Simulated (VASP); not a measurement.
# Ag2BrCl (R-3m) in VASP: single point with PBE

Aim: the single point of Ag2BrCl with PBE.

Program: VASP 6.6.1. These are calculated values, not measurements. Logs are shortened: lines on timing, memory, paths and dates and some standing lists are left out, and cuts for length are marked.

**1. The cell of the first run**

The structure is trigonal, space group R-3m (No. 166). The conventional cell has a = 4.015 Å, b = 4.015 Å, c = 19.552 Å, α = 90.00°, β = 90.00°, γ = 120.00°. Cl (site symmetry -3m) has 6 Ag at 2.79 Å within 3.7 Å. Within 3.8 Å of Br (site symmetry -3m) lie 6 Ag at 2.87 Å. Within 3.7 Å of Ag (site symmetry 3m) lie 3 Cl at 2.79 Å and 3 Br at 2.87 Å.

**2. Single point, PBE**

File INCAR:

```
SYSTEM = Ag2BrCl
  PREC = Accurate
  ENCUT = 500
  EDIFF = 1E-6
  ISMEAR = -1
  SIGMA = 0.5
  LREAL = .False.
  LASPH = .True.
  NELM = 120
  ALGO = Normal
  ISIF = 2
  LWAVE = .False.
  LCHARG = .True.
  GGA = PE
  LELF = .True.
  LVHAR = .True.
  NBANDS = 26
  GGA_COMPAT = .False.
```

File KPOINTS:

```
Automatic mesh
0
Gamma
  6 6 6
  0 0 0
```

File POSCAR:

```
Ag2BrCl
1.0
    2.0076808663      1.1591350886      6.5173532552
   -2.0076808663      1.1591350886      6.5173532552
    0.0000000000     -2.3182701772      6.5173532552
Cl Br Ag
1 1 2
Direct
    1.0000000000      0.0000000000      0.0000000000
    0.5000000000      0.5000000000      0.5000000000
    0.2536132632      0.2536132632      0.2536132632
    0.7463867368      0.7463867368      0.7463867368
```

Potentials or basis: VASP PAW PBE potentials, release 64 (Cl, Br, Ag).

On the command line:

```bash
> cat potpaw_PBE.64/Cl/POTCAR potpaw_PBE.64/Br/POTCAR potpaw_PBE.64/Ag/POTCAR > POTCAR
> mpirun -np 1 vasp_std > vasp.out
```

OUTCAR:

```text
SYSTEM = Ag2BrCl
   PREC = Accurate
   ENCUT = 500
   EDIFF = 1E-6
   ISMEAR = -1
   LREAL = .False.
   LASPH = .True.
   NELM = 120
   ISIF = 2
   GGA = PE

 ion  position               nearest neighbor table
   1  0.000  0.000  0.000-   4 2.79   3 2.79   4 2.79   4 2.79   3 2.79   3 2.79
   2  0.500  0.500  0.500-   3 2.87   4 2.87   3 2.87   3 2.87   4 2.87   4 2.87
   3  0.254  0.254  0.254-   1 2.79   1 2.79   1 2.79   2 2.87   2 2.87   2 2.87
   4  0.746  0.746  0.746-   1 2.79   1 2.79   1 2.79   2 2.87   2 2.87   2 2.87

  LATTYP: Found a trigonal (rhomboedric) cell.
 ALAT       =     6.9173889632
 COS(alpha) =     0.8315251949

  Lattice vectors:

 A1 = (   2.0076808663,   1.1591350886,   6.5173532552)
 A2 = (  -2.0076808663,   1.1591350886,   6.5173532552)
 A3 = (   0.0000000000,  -2.3182701772,   6.5173532552)

Analysis of symmetry for initial positions (statically):
=====================================================================
 Subroutine PRICEL returns:
 Original cell was already a primitive cell.

 Routine SETGRP: Setting up the symmetry group for a
 trigonal (rhombohedral) supercell.

 Subroutine GETGRP returns: Found 12 space group operations
 (whereof 12 operations were pure point group operations)
 out of a pool of 12 trial point group operations.

The static configuration has the point symmetry D_3d.

Analysis of symmetry for dynamics (positions and initial velocities):
=====================================================================
 Subroutine PRICEL returns:
 Original cell was already a primitive cell.

 Routine SETGRP: Setting up the symmetry group for a
 trigonal (rhombohedral) supercell.

 Subroutine GETGRP returns: Found 12 space group operations
 (whereof 12 operations were pure point group operations)
 out of a pool of 12 trial point group operations.

The dynamic configuration has the point symmetry D_3d.

 Subroutine INISYM returns: Found 12 space group operations
 (whereof 12 operations are pure point group operations),
 and found     1 'primitive' translations

----------------------------------------------------------------------------------------

                                     Primitive cell

  volume of cell :      91.0021

  direct lattice vectors                    reciprocal lattice vectors
     2.007680866  1.159135089  6.517353255     0.249043565  0.143785369  0.051145507
    -2.007680866  1.159135089  6.517353255    -0.249043565  0.143785369  0.051145507
     0.000000000 -2.318270177  6.517353255     0.000000000 -0.287570738  0.051145507

  length of vectors
     6.917388963  6.917388963  6.917388963     0.292083537  0.292083537  0.292083537

  position of ions in fractional coordinates (direct lattice)
     0.000000000  0.000000000  0.000000000
     0.500000000  0.500000000  0.500000000
     0.253613263  0.253613263  0.253613263
     0.746386737  0.746386737  0.746386737

  ion indices of the primitive-cell ions
   primitive index   ion index
                 1           1
                 2           2
                 3           3
                 4           4

----------------------------------------------------------------------------------------

 KPOINTS: Automatic mesh

Automatic generation of k-mesh.
 Grid dimensions read from file:
 generate k-points for:    6    6    6

 Generating k-lattice:

  Cartesian coordinates                     Fractional coordinates (reciprocal lattice)
     0.041507261  0.023964228  0.008524251     0.166666667 -0.000000000  0.000000000
    -0.041507261  0.023964228  0.008524251    -0.000000000  0.166666667  0.000000000
     0.000000000 -0.047928456  0.008524251     0.000000000  0.000000000  0.166666667

  Length of vectors
     0.048680589  0.048680589  0.048680589

  Shift w.r.t. Gamma in fractional coordinates (k-lattice)
     0.000000000  0.000000000  0.000000000

 Subroutine IBZKPT returns following result:
 ===========================================

 Found     32 irreducible k-points:

 Following reciprocal coordinates:
            Coordinates               Weight
  0.000000  0.000000  0.000000      1.000000
  0.166667 -0.000000  0.000000      6.000000
  0.333333 -0.000000  0.000000      6.000000
  0.500000  0.000000  0.000000      3.000000
  0.166667  0.166667  0.000000      6.000000
  0.333333  0.166667  0.000000     12.000000
[... 16 lines left out ...]
  0.500000  0.500000  0.166667      6.000000
 -0.333333  0.500000  0.166667     12.000000
 [... further k-points ...]
   k-points           NKPTS =     32   k-points in BZ     NKDIM =     32   number of bands    NBANDS=     26
   number of dos      NEDOS =    301   number of ions     NIONS =      4
   total plane-waves  NPLWV = 125000
   dimension x,y,z NGX =    50 NGY =   50 NGZ =   50
   dimension x,y,z NGXF=   100 NGYF=  100 NGZF=  100
   ions per type =               1   1   2
   NGX,Y,Z   is equivalent  to a cutoff of  12.02, 12.02, 12.02 a.u.
   NGXF,Y,Z  is equivalent  to a cutoff of  24.03, 24.03, 24.03 a.u.
 SYSTEM =  Ag2BrCl
   PREC   = accura    normal or accurate (medium, high low for compatibility)
   ISTART =      0    job   : 0-new  1-cont  2-samecut
   ICHARG =      2    charge: 1-file 2-atom 10-const
   ISPIN  =      1    spin polarized calculation?
   LNONCOLLINEAR =      F non collinear calculations
   LSORBIT =      F    spin-orbit coupling
   LASPH  =      T    aspherical Exc in radial PAW
   ENCUT  =  500.0 eV  36.75 Ry    6.06 a.u.  12.61 12.61 12.61*2*pi/ulx,y,z
   NELM   =    120;   NELMIN=  2; NELMDL= -5     # of ELM steps
   EDIFF  = 0.1E-05   stopping-criterion for ELM
   LREAL  =      F    real-space projection
[... 7 lines left out ...]
   TEBEG  =    0.0;   TEEND  =   0.0 temperature during run
   PSTRESS=    0.0 pullay stress
   NELECT =      36.0000    total number of electrons
   NUPDOWN=      -1.0000    fix difference up-down
   EMIN   =  10.00;   EMAX   =-10.00  energy-range for DOS
   EFERMI =   0.00;   METHOD = LEGACY
   ISMEAR =    -1;   SIGMA  =   0.50  broadening in eV -4-tet -1-fermi 0-gaus
   EFERMI_NEDOS =   21; number of points for ismear=-14 and -15
   IALGO  =     38    algorithm
   IMIX   =      4    mixing-type and parameters
     AMIX     =   0.40;   BMIX     =  1.00
     AMIX_MAG =   1.60;   BMIX_MAG =  1.00
  volume/ion in A,a.u.               =      22.75       153.53
  Fermi-wavevector in a.u.,A,eV,Ry     =   1.201781  2.271036 19.650582  1.444277
  Thomas-Fermi vector in A             =   2.337580
   LORBIT       =      0    0 simple, 1 ext, 2 COOP (PROOUT), +10 PAW based schemes
   GGA     = PE    functional components
   LHFCALC =     F    Hartree Fock is set to
   AEXX    =    0.0000 exact exchange contribution
   IVDW    =     0    specifies the selected vdW correction
   LEPSILON=     F    determine dielectric tensor
   LRPA    =     F    only Hartree local field effects (RPA)
 non-spin polarized calculation
  energy-cutoff  :      500.00
  volume of cell :       91.00
 maximum number of plane-waves:      2345
   NGX = 25   NGY = 25   NGZ = 25

 number of electron      36.0000006 magnetization

 Free energy of the ion-electron system (eV)
  ---------------------------------------------------
  ext. energy  EPLUGINS =         0.00000000
  ---------------------------------------------------
  free energy    TOTEN  =       -10.50557420 eV

  energy without entropy =      -10.02579671  energy(sigma->0) =      -10.26568545

 E-fermi :   4.8807     XC(G=0):  -9.8638

 val. band max:        4.6993105100   @ k =   0.1667   0.1667   0.1667
 cond. band min:       5.5098390999   @ k =   0.1667  -0.0000   0.0000
 fundamental gap:      0.8105285899
 Fermi energy:         4.8806870876

 k-point     1 :       0.0000    0.0000    0.0000
  band No.  band energies     occupation
      1     -11.5167      2.00000
      2     -11.0257      2.00000
      3      -1.5996      2.00000
      4      -0.6023      1.99997
      5      -0.6023      1.99997
      6       0.9203      1.99927
[... 18 lines left out ...]
     25      13.9026      0.00000
     26      13.9559      0.00000

 k-point     2 :       0.1667   -0.0000    0.0000
  band No.  band energies     occupation
      1     -11.4351      2.00000
      2     -11.0013      2.00000
      3      -1.3487      1.99999
      4      -0.5491      1.99996
      5      -0.5476      1.99996
      6      -0.0156      1.99989
[... 18 lines left out ...]
     25      12.8402      0.00000
     26      13.3085      0.00000

 k-point     3 :       0.3333   -0.0000    0.0000
  band No.  band energies     occupation
      1     -11.2748      2.00000
      2     -10.9381      2.00000
      3      -1.0093      1.99998
      4      -0.8618      1.99998
      5      -0.4422      1.99995
      6      -0.3975      1.99995
[... 18 lines left out ...]
     25      12.2149      0.00000
     26      12.7029      0.00000

 k-point     4 :       0.5000    0.0000    0.0000
  band No.  band energies     occupation
      1     -11.1990      2.00000
      2     -10.8962      2.00000
      3      -1.0911      1.99999
      4      -0.9113      1.99998
      5      -0.4752      1.99996
      6      -0.3822      1.99995
[... 18 lines left out ...]
     25      12.3282      0.00000
     26      12.6617      0.00000
[... 496 lines left out ...]
      1     -11.2034      2.00000
      2     -10.8918      2.00000
      3      -1.2745      1.99999
      4      -0.5801      1.99996
      5      -0.5141      1.99996
      6      -0.4181      1.99995
[... 18 lines left out ...]
     25      11.8640      0.00000
     26      12.1320      0.00000

 k-point    23 :       0.5000    0.5000    0.1667
  band No.  band energies     occupation
      1     -11.2514      2.00000
      2     -10.9630      2.00000
      3      -1.2585      1.99999
      4      -0.8972      1.99998
      5      -0.5093      1.99996
      6      -0.2887      1.99994
[... 18 lines left out ...]
     25      11.7262      0.00000
     26      13.8016      0.00000

 k-point    24 :      -0.3333    0.5000    0.1667
  band No.  band energies     occupation
      1     -11.1989      2.00000
      2     -10.8958      2.00000
      3      -1.3170      1.99999
      4      -0.7914      1.99998
      5      -0.5671      1.99996
      6      -0.3843      1.99995
[... 18 lines left out ...]
     25      11.9242      0.00000
     26      13.5543      0.00000

 [... further k-points ...]

------------------------ aborting loop because EDIFF is reached ----------------------------------------

  FORCE on cell =-STRESS in cart. coord.  units (eV):
  Direction    XX          YY          ZZ          XY          YZ          ZX
  --------------------------------------------------------------------------------------
  -------------------------------------------------------------------------------------
  Total        0.8916762      0.8916762      0.8847058      0.0000000      0.0000000      0.0000000
  in kB       15.6988019     15.6988019     15.5760808      0.0000000      0.0000000      0.0000000
  external PRESSURE =      15.6578948 kB  Pullay stress =       0.0000000 kB

 VOLUME and BASIS-vectors are now :
 -----------------------------------------------------------------------------
  energy-cutoff  :      500.00
  volume of cell :       91.00
      direct lattice vectors                 reciprocal lattice vectors
     2.007680866  1.159135089  6.517353255     0.249043565  0.143785369  0.051145507
    -2.007680866  1.159135089  6.517353255    -0.249043565  0.143785369  0.051145507
     0.000000000 -2.318270177  6.517353255     0.000000000 -0.287570738  0.051145507

 POSITION                                       TOTAL-FORCE (eV/Angst)
 -----------------------------------------------------------------------------------
      0.00000      0.00000      0.00000         0.000000      0.000000      0.000000
      0.00000      0.00000      9.77603         0.000000      0.000000      0.000000
      0.00000      0.00000      4.95866         0.000000     -0.000000     -0.010704
      0.00000      0.00000     14.59340         0.000000      0.000000      0.010704
 -----------------------------------------------------------------------------------
    total drift:                                0.000000      0.000000     -0.000000

  FREE ENERGIE OF THE ION-ELECTRON SYSTEM (eV)
  ---------------------------------------------------
  free  energy   TOTEN  =       -10.5055741996 eV

  energy  without entropy=      -10.0257967088  energy(sigma->0) =      -10.26568545
```

Wall time 3.5 min (1 thread of Intel Xeon 8481C, shared host); peak memory 0.39 GiB.

Results:

```
Free energy            : -10.5056 eV
Pressure               : 1.6 GPa
Largest force          : 0.011 eV/Å
Band gap on the k mesh : 0.77 eV
```

Forces in eV/Å, atoms in the order of the input:
```
Cl   0.000  0.000  0.000
Br   0.000  0.000  0.000
Ag   0.000  0.000 -0.011
Ag   0.000  0.000  0.011
```

Caveat: the smearing spreads over this small gap; so wide a smearing shifts energies and pressures; semilocal functionals underestimate gaps, and a narrow one can read as zero. A k mesh can miss the band edges.

The gap in the log of VASP goes by the Fermi energy; the results here count the filled bands.